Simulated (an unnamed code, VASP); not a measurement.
## One calculation of CdTeH2, two programs

INCAR

```
ALGO = Normal
DIPOL = 0.5 0.5 0.318
EDIFF = 1E-6
ENCUT = 400
GGA = PE
GGA_COMPAT = False
IDIPOL = 3
ISIF = 2
ISMEAR = 0
IVDW = 12
LASPH = True
LCHARG = False
LDIPOL = True
LREAL = False
LWAVE = False
NBANDS = 18
NELM = 120
NELMDL = -8
PREC = Accurate
SIGMA = 0.05
```

Contents of KPOINTS:

```
k-points
0
Gamma
  6 6 1
```

Contents of POSCAR:

```
CdTeH2
1.0
    4.6795477151      0.0000000000      0.0000000000
   -2.3397738575      4.0526071995      0.0000000000
    0.0000000000      0.0000000000     18.5299487853
Cd Te H
1 1 2
Direct
    0.3333333333      0.6666666667      0.2444663414
    0.6666666667      0.3333333333      0.2158667596
   -0.0566918995      0.0566918995      0.4063664111
    0.0566918995     -0.0566918995      0.4063664111
```

Input for the unnamed code:

```yaml
crystal:
  lattice:
    - [4.6795477151, 0.0, 0.0]
    - [-2.3397738575, 4.0526071995, 0.0]
    - [0.0, 0.0, 18.5299487853]
  atoms:
    - { symbol: Cd, position: [0.3333333333, 0.6666666667, 0.2444663414] }
    - { symbol: Te, position: [0.6666666667, 0.3333333333, 0.2158667596] }
    - { symbol: H, position: [-0.0566918995, 0.0566918995, 0.4063664111] }
    - { symbol: H, position: [0.0566918995, -0.0566918995, 0.4063664111] }
basis:
  ecutwfc: 420
kpoints:
  mp_grid: { grid: [6, 6, 1] }
hamiltonian:
  xc: pbe
  pseudopotentials: { kind: paw, paw: { folder: soft_1 } }
  dispersion: d3bj
scf:
  occupations: { method: gaussian, width: 0.05 }
output:
  forces: true
  eigenvalues: true
efield:
  axis: 3
  dipole_correction: true
  ramp_width: 0.04
```

Alike in both runs: task single point; functional PBE; dispersion D3(BJ); k mesh 6 × 6 × 1; occupations gaussian, width 0.05 eV; no spin polarisation.

|  | VASP | unnamed code |
| --- | --- | --- |
| version | VASP 6.6.1 | unnamed code |
| potentials or method | VASP PAW PBE potentials, release 64 (Cd, Te, H), cutoff 400 eV | scalar-relativistic, plane waves, PAW |
| valence electrons in the cell | 20 | 38 |

|  | VASP | unnamed code | unnamed code less VASP |
| --- | --- | --- | --- |
| gap on the k mesh at the Fermi level (eV) | 1.29 | 1.30 | +0.009 |
| least direct gap on the mesh (eV) | 1.29 | 1.30 | +0.009 |
| rms of the force components (eV/Å) | 1.369 | 1.386 | +0.0172 |

Atom by atom the forces differ by 0.017 eV/Å (rms over components). VASP's potentials hold 20 valence electrons a cell and the unnamed code's 38, so a difference there can come from the potentials and not from the codes.

Neither program's run includes spin-orbit coupling.

How long it took:

- unnamed code: 11 s of wall time on 1 thread of an Intel Xeon Platinum 8259CL (Skylake/Cascade Lake), started by `dft run input.yaml --threads 1 --pin off --max-ram 3072MiB --backend cpu --events-out ev --progress --plain --runs-dir out`.

Each time is that of a single run on a host shared with other jobs, which can slow it. A time includes anything else that the run computed. The unnamed code was a development build. These times show the scale of the cost.
